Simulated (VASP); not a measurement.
# PIr (F-43m) in VASP: further runs

The runs below take PIr through single point, with PBE.

All numbers are computed with VASP 6.6.1; they aren't measurements. Logs are shortened: lines on timing, memory, paths and dates and some standing lists are left out, and cuts for length are marked.

## 1. The cell of the first run

Symmetry: F-43m, No. 216, cubic system. The conventional cell has a = 5.263 Å, b = 5.263 Å, c = 5.263 Å, α = 90.00°, β = 90.00°, γ = 90.00°. Within 3.0 Å of P (site symmetry -43m) lie 4 Ir at 2.28 Å. Within 3.0 Å of Ir (site symmetry -43m) lie 4 P at 2.28 Å.

The cell was generated, and may not be a known phase.

## 2. Single point, PBE

Input file INCAR:

```
SYSTEM = PIr
  PREC = Accurate
  ENCUT = 500
  EDIFF = 1E-6
  ISMEAR = 0
  SIGMA = 0.1
  LREAL = .FALSE.
  LASPH = .TRUE.
  NELM = 120
  ALGO = Normal
  ISIF = 2
  LWAVE = .FALSE.
  LCHARG = .FALSE.
  GGA = PE
  NBANDS = 14
  GGA_COMPAT = .FALSE.
```

Input file KPOINTS:

```
Automatic mesh
0
G
  6 6 6
  0 0 0
```

Input file POSCAR:

```
PIr
1.0
    0.0000000000      2.6313692604      2.6313692604
    2.6313692604      0.0000000000      2.6313692604
    2.6313692604      2.6313692604      0.0000000000
P Ir
1 1
Direct
    0.7500000000      0.7500000000      0.7500000000
    0.0000000000      0.0000000000      0.0000000000
```

Potentials or basis: VASP PAW PBE potentials, release 64 (P, Ir).

Started as:

```bash
$ cat potpaw_PBE.64/P/POTCAR potpaw_PBE.64/Ir/POTCAR > POTCAR
$ mpirun -np 1 vasp_std > vasp.out
```

OUTCAR:

```text
SYSTEM = PIr
   PREC = Accurate
   ENCUT = 500
   EDIFF = 1E-6
   ISMEAR = 0
   LREAL = .FALSE.
   LASPH = .TRUE.
   NELM = 120
   ISIF = 2
   GGA = PE

 ion  position               nearest neighbor table
   1  0.750  0.750  0.750-   2 2.28   2 2.28   2 2.28   2 2.28
   2  0.000  0.000  0.000-   1 2.28   1 2.28   1 2.28   1 2.28

  LATTYP: Found a face centered cubic cell.
 ALAT       =     5.2627385208

  Lattice vectors:

 A1 = (   0.0000000000,   2.6313692604,   2.6313692604)
 A2 = (   2.6313692604,   0.0000000000,   2.6313692604)
 A3 = (   2.6313692604,   2.6313692604,   0.0000000000)

Analysis of symmetry for initial positions (statically):
=====================================================================
 Subroutine PRICEL returns:
 Original cell was already a primitive cell.

 Routine SETGRP: Setting up the symmetry group for a
 face centered cubic supercell.

 Subroutine GETGRP returns: Found 24 space group operations
 (whereof 24 operations were pure point group operations)
 out of a pool of 48 trial point group operations.

The static configuration has the point symmetry T_d .

Analysis of symmetry for dynamics (positions and initial velocities):
=====================================================================
 Subroutine PRICEL returns:
 Original cell was already a primitive cell.

 Routine SETGRP: Setting up the symmetry group for a
 face centered cubic supercell.

 Subroutine GETGRP returns: Found 24 space group operations
 (whereof 24 operations were pure point group operations)
 out of a pool of 48 trial point group operations.

The dynamic configuration has the point symmetry T_d .

 Subroutine INISYM returns: Found 24 space group operations
 (whereof 24 operations are pure point group operations),
 and found     1 'primitive' translations

----------------------------------------------------------------------------------------

                                     Primitive cell

  volume of cell :      36.4397

  direct lattice vectors                    reciprocal lattice vectors
     0.000000000  2.631369260  2.631369260    -0.190015141  0.190015141  0.190015141
     2.631369260  0.000000000  2.631369260     0.190015141 -0.190015141  0.190015141
     2.631369260  2.631369260  0.000000000     0.190015141  0.190015141 -0.190015141

  length of vectors
     3.721318096  3.721318096  3.721318096     0.329115878  0.329115878  0.329115878

  position of ions in fractional coordinates (direct lattice)
     0.750000000  0.750000000  0.750000000
     0.000000000  0.000000000  0.000000000

  ion indices of the primitive-cell ions
   primitive index   ion index
                 1           1
                 2           2

----------------------------------------------------------------------------------------

 KPOINTS: Automatic mesh

Automatic generation of k-mesh.
 Grid dimensions read from file:
 generate k-points for:    6    6    6

 Generating k-lattice:

  Cartesian coordinates                     Fractional coordinates (reciprocal lattice)
    -0.031669190  0.031669190  0.031669190     0.166666667  0.000000000  0.000000000
     0.031669190 -0.031669190  0.031669190     0.000000000  0.166666667  0.000000000
     0.031669190  0.031669190 -0.031669190     0.000000000  0.000000000  0.166666667

  Length of vectors
     0.054852646  0.054852646  0.054852646

  Shift w.r.t. Gamma in fractional coordinates (k-lattice)
     0.000000000  0.000000000  0.000000000

 Subroutine IBZKPT returns following result:
 ===========================================

 Found     16 irreducible k-points:

 Following reciprocal coordinates:
            Coordinates               Weight
  0.000000  0.000000  0.000000      1.000000
  0.166667  0.000000  0.000000      8.000000
  0.333333  0.000000  0.000000      8.000000
  0.500000  0.000000  0.000000      4.000000
  0.166667  0.166667  0.000000      6.000000
  0.333333  0.166667  0.000000     24.000000
[... 8 lines left out ...]
 -0.333333  0.333333  0.166667     24.000000
 -0.333333  0.500000  0.166667     12.000000
   k-points           NKPTS =     16   k-points in BZ     NKDIM =     16   number of bands    NBANDS=     14
   number of dos      NEDOS =    301   number of ions     NIONS =      2
   total plane-waves  NPLWV =  21952
   dimension x,y,z NGX =    28 NGY =   28 NGZ =   28
   dimension x,y,z NGXF=    56 NGYF=   56 NGZF=   56
   ions per type =               1   1
   NGX,Y,Z   is equivalent  to a cutoff of  12.51, 12.51, 12.51 a.u.
   NGXF,Y,Z  is equivalent  to a cutoff of  25.02, 25.02, 25.02 a.u.
 SYSTEM =  PIr
   PREC   = accura    normal or accurate (medium, high low for compatibility)
   ISTART =      0    job   : 0-new  1-cont  2-samecut
   ICHARG =      2    charge: 1-file 2-atom 10-const
   ISPIN  =      1    spin polarized calculation?
   LNONCOLLINEAR =      F non collinear calculations
   LSORBIT =      F    spin-orbit coupling
   LASPH  =      T    aspherical Exc in radial PAW
   ENCUT  =  500.0 eV  36.75 Ry    6.06 a.u.   6.78  6.78  6.78*2*pi/ulx,y,z
   NELM   =    120;   NELMIN=  2; NELMDL= -5     # of ELM steps
   EDIFF  = 0.1E-05   stopping-criterion for ELM
   LREAL  =      F    real-space projection
   EDIFFG = 0.1E-04   stopping-criterion for IOM
   NSW    =      0    number of steps for IOM
   IBRION =     -1    ionic relax: 0-MD 1-quasi-New 2-CG
   NFREE  =      0    steps in history (QN), initial steepest desc. (CG)
   ISIF   =      2    stress and relaxation
   ISYM   =      2    0-nonsym 1-usesym 2-fastsym
   POTIM  = 0.5000    time-step for ionic-motion
   TEBEG  =    0.0;   TEEND  =   0.0 temperature during run
   PSTRESS=    0.0 pullay stress
   NELECT =      14.0000    total number of electrons
   NUPDOWN=      -1.0000    fix difference up-down
   EMIN   =  10.00;   EMAX   =-10.00  energy-range for DOS
   EFERMI =   0.00;   METHOD = LEGACY
   ISMEAR =     0;   SIGMA  =   0.10  broadening in eV -4-tet -1-fermi 0-gaus
   EFERMI_NEDOS =   21; number of points for ismear=-14 and -15
   IALGO  =     38    algorithm
   IMIX   =      4    mixing-type and parameters
     AMIX     =   0.40;   BMIX     =  1.00
     AMIX_MAG =   1.60;   BMIX_MAG =  1.00
  volume/ion in A,a.u.               =      18.22       122.95
  Fermi-wavevector in a.u.,A,eV,Ry     =   1.190124  2.249009 19.271241  1.416396
  Thomas-Fermi vector in A             =   2.326216
   LORBIT       =      0    0 simple, 1 ext, 2 COOP (PROOUT), +10 PAW based schemes
   GGA     = PE    functional components
   LHFCALC =     F    Hartree Fock is set to
   AEXX    =    0.0000 exact exchange contribution
   IVDW    =     0    specifies the selected vdW correction
   LEPSILON=     F    determine dielectric tensor
   LRPA    =     F    only Hartree local field effects (RPA)
 non-spin polarized calculation
 Gauss-broadening in eV      SIGMA  =   0.10
  energy-cutoff  :      500.00
  volume of cell :       36.44
 maximum number of plane-waves:       941
   NGX = 13   NGY = 13   NGZ = 13

 number of electron      14.0000001 magnetization

 Free energy of the ion-electron system (eV)
  ---------------------------------------------------
  ext. energy  EPLUGINS =         0.00000000
  ---------------------------------------------------
  free energy    TOTEN  =       -14.99148485 eV

  energy without entropy =      -14.98662368  energy(sigma->0) =      -14.98905427

 E-fermi :   7.0104     XC(G=0): -11.0462

 val. band max:        6.8654721686   @ k =  -0.3333   0.3333   0.1667
 cond. band min:       7.0920743482   @ k =   0.3333   0.1667   0.0000
 fundamental gap:      0.2266021796
 Fermi energy:         7.0103703952

 k-point     1 :       0.0000    0.0000    0.0000
  band No.  band energies     occupation
      1      -6.4579      2.00000
      2       1.0548      2.00000
      3       1.0548      2.00000
      4       1.0548      2.00000
      5       3.9772      2.00000
      6       3.9772      2.00000
      7      10.2699      0.00000
      8      11.7909      0.00000
      9      11.7909      0.00000
     10      11.7909      0.00000
     11      14.1836      0.00000
     12      14.1836      0.00000
     13      14.1836      0.00000
     14      19.8911      0.00000

 k-point     2 :       0.1667    0.0000    0.0000
  band No.  band energies     occupation
      1      -6.1259      2.00000
      2       0.8331      2.00000
      3       1.2067      2.00000
      4       1.2067      2.00000
      5       3.9284      2.00000
      6       3.9284      2.00000
      7       9.4035      0.00000
      8      11.2374      0.00000
      9      11.2374      0.00000
     10      11.3114      0.00000
     11      14.0292      0.00000
     12      14.6598      0.00000
     13      14.6598      0.00000
     14      19.9095      0.00000

 k-point     3 :       0.3333    0.0000    0.0000
  band No.  band energies     occupation
      1      -5.3767      2.00000
      2       0.6275      2.00000
      3       1.4427      2.00000
      4       1.4427      2.00000
      5       4.0806      2.00000
      6       4.0806      2.00000
      7       6.2940      2.00000
      8       9.8878      0.00000
      9       9.8878      0.00000
     10      11.6389      0.00000
     11      15.3737      0.00000
     12      15.5451      0.00000
     13      15.5451      0.00000
     14      19.9970      0.00000

 k-point     4 :       0.5000    0.0000    0.0000
  band No.  band energies     occupation
      1      -4.9505      2.00000
      2       0.7481      2.00000
      3       1.5098      2.00000
      4       1.5098      2.00000
      5       4.3499      2.00000
      6       4.3499      2.00000
      7       4.7098      2.00000
      8       9.0755      0.00000
      9       9.0755      0.00000
     10      11.4857      0.00000
     11      15.8815      0.00000
     12      15.8815      0.00000
     13      17.1312      0.00000
     14      20.1693      0.00000

 k-point     5 :       0.1667    0.1667    0.0000
  band No.  band energies     occupation
      1      -6.0126      2.00000
      2       0.6547      2.00000
      3       1.3387      2.00000
      4       1.3387      2.00000
      5       3.6047      2.00000
      6       4.1712      2.00000
      7      10.1309      0.00000
      8      10.1309      0.00000
      9      10.3158      0.00000
     10      11.9505      0.00000
     11      12.9035      0.00000
[... 140 lines left out ...]
 k-point    14 :       0.5000    0.3333    0.1667
  band No.  band energies     occupation
      1      -4.8331      2.00000
      2       0.4699      2.00000
      3       1.5283      2.00000
      4       2.1336      2.00000
      5       3.6756      2.00000
      6       4.3109      2.00000
      7       5.8202      2.00000
      8       7.1605      0.03379
      9       8.9134      0.00000
     10      14.0472      0.00000
     11      14.0819      0.00000
     12      14.9264      0.00000
     13      18.0663      0.00000
     14      19.0179      0.00000

 k-point    15 :      -0.3333    0.3333    0.1667
  band No.  band energies     occupation
      1      -4.5361      2.00000
      2       1.0085      2.00000
      3       1.1501      2.00000
      4       2.4142      2.00000
      5       3.4432      2.00000
      6       4.2466      2.00000
      7       5.1541      2.00000
      8       6.8655      1.95955
      9       8.2424      0.00000
     10      13.8051      0.00000
     11      14.8691      0.00000
     12      15.5422      0.00000
     13      17.6997      0.00000
     14      20.4240      0.00000

 k-point    16 :      -0.3333    0.5000    0.1667
  band No.  band energies     occupation
      1      -4.3875      2.00000
      2       0.3961      2.00000
      3       1.9278      2.00000
      4       2.6243      2.00000
      5       3.9671      2.00000
      6       3.9831      2.00000
      7       4.8170      2.00000
      8       6.2643      2.00000
      9       7.6177      0.00000
     10      14.1785      0.00000
     11      14.4199      0.00000
     12      16.5707      0.00000
     13      17.2266      0.00000
     14      21.5767      0.00000

------------------------ aborting loop because EDIFF is reached ----------------------------------------

  FORCE on cell =-STRESS in cart. coord.  units (eV):
  Direction    XX          YY          ZZ          XY          YZ          ZX
  --------------------------------------------------------------------------------------
  -------------------------------------------------------------------------------------
  Total        0.0177599      0.0177599      0.0177599      0.0000000      0.0000000      0.0000000
  in kB        0.7808656      0.7808656      0.7808656      0.0000000      0.0000000      0.0000000
  external PRESSURE =       0.7808656 kB  Pullay stress =       0.0000000 kB

 VOLUME and BASIS-vectors are now :
 -----------------------------------------------------------------------------
  energy-cutoff  :      500.00
  volume of cell :       36.44
      direct lattice vectors                 reciprocal lattice vectors
     0.000000000  2.631369260  2.631369260    -0.190015141  0.190015141  0.190015141
     2.631369260  0.000000000  2.631369260     0.190015141 -0.190015141  0.190015141
     2.631369260  2.631369260  0.000000000     0.190015141  0.190015141 -0.190015141

 POSITION                                       TOTAL-FORCE (eV/Angst)
 -----------------------------------------------------------------------------------
      3.94705      3.94705      3.94705        -0.000000     -0.000000     -0.000000
      0.00000      0.00000      0.00000         0.000000      0.000000      0.000000
 -----------------------------------------------------------------------------------
    total drift:                                0.000000      0.000000      0.000000

  FREE ENERGIE OF THE ION-ELECTRON SYSTEM (eV)
  ---------------------------------------------------
  free  energy   TOTEN  =       -14.9914848484 eV

  energy  without entropy=      -14.9866236828  energy(sigma->0) =      -14.98905427
```

It took 9.1 s on 1 thread of Intel Xeon (Emerald Rapids), shared host; peak memory 0.15 GiB.

Results:

```yaml
Free_energy: -14.9915 eV
Pressure: 0.1 GPa
Band_gap_on_the_k_mesh: zero (bands 7 and 8 overlap by 4.01 eV)
```

Levels at points of the mesh, in eV from the Fermi level:
| k point | band 5 | band 6 | band 7 | band 8 | band 9 | band 10 |
| --- | --- | --- | --- | --- | --- | --- |
| (0.00, 0.00, 0.00) | -3.03 | -3.03 | 3.26 | 4.78 | 4.78 | 4.78 |
| (0.50, 0.00, 0.00) | -2.66 | -2.66 | -2.30 | 2.07 | 2.07 | 4.48 |
| (0.50, 0.50, 0.00) | -3.32 | -2.25 | -2.18 | -0.68 | -0.68 | 6.63 |

Caveat: spin-orbit coupling is left out, which moves the levels of the heavy elements.

## 3. Single point, PBE, collinear spin

Input file INCAR:

```
ALGO = Normal ; EDIFF = 1E-6
ENCUT = 500 ; GGA = PE
GGA_COMPAT = False ; ISIF = 2
ISMEAR = 0 ; ISPIN = 2
LASPH = True ; LCHARG = False
LMAXMIX = 4 ; LORBIT = 11
LREAL = False ; LWAVE = False
MAGMOM = 0 1 ; NBANDS = 18
NELM = 200 ; PREC = Accurate
SIGMA = 0.1
```

Input file KPOINTS:

```
k-points
0
Gamma
  6 6 6
```

POSCAR: that of step 2 with these lines changed.

```diff
@@ -8,3 +8,3 @@
 Direct
-    0.7500000000      0.7500000000      0.7500000000
+    0.2500000000      0.2500000000      0.2500000000
     0.0000000000      0.0000000000      0.0000000000
```

Potentials or basis: VASP PAW PBE potentials, release 64 (P, Ir).

Started as:

```bash
$ cat potpaw_PBE.64/P/POTCAR potpaw_PBE.64/Ir/POTCAR > POTCAR
$ mpirun -np 1 vasp_std > vasp.out
```

It took 26 s on 1 thread of Intel Xeon (Emerald Rapids), shared host; peak memory 0.18 GiB.

Results (log left out):

```
Free energy                                           : -14.9915 eV
Pressure                                              : 0.1 GPa
Band gap on the k mesh                                : zero (filled and empty bands overlap)
Net moment                                            : 0.00 μB per cell
Valence electrons inside the program's atomic spheres : P 2.45; Ir 8.58
```

Levels at points of the mesh, in eV from the Fermi level:
Spin up:
```
           k point  band 5  band 6  band 7  band 8  band 9  band 10
(0.00, 0.00, 0.00)   -3.03   -3.03    3.26    4.78    4.78     4.78
(0.50, 0.00, 0.00)   -2.66   -2.66   -2.30    2.07    2.07     4.48
(0.50, 0.50, 0.00)   -3.32   -2.25   -2.18   -0.68   -0.68     6.63
```
Spin down:
```csv
k point,band 5,band 6,band 7,band 8,band 9,band 10
"(0.00, 0.00, 0.00)",-3.03,-3.03,3.26,4.78,4.78,4.78
"(0.50, 0.00, 0.00)",-2.66,-2.66,-2.30,2.06,2.06,4.48
"(0.50, 0.50, 0.00)",-3.32,-2.25,-2.18,-0.68,-0.68,6.63
```

Caveat: spin-orbit coupling is left out, which moves the levels of the heavy elements.

[end of part 1 of 2]

The gap in the log of VASP goes by the Fermi energy; the results here count the filled bands.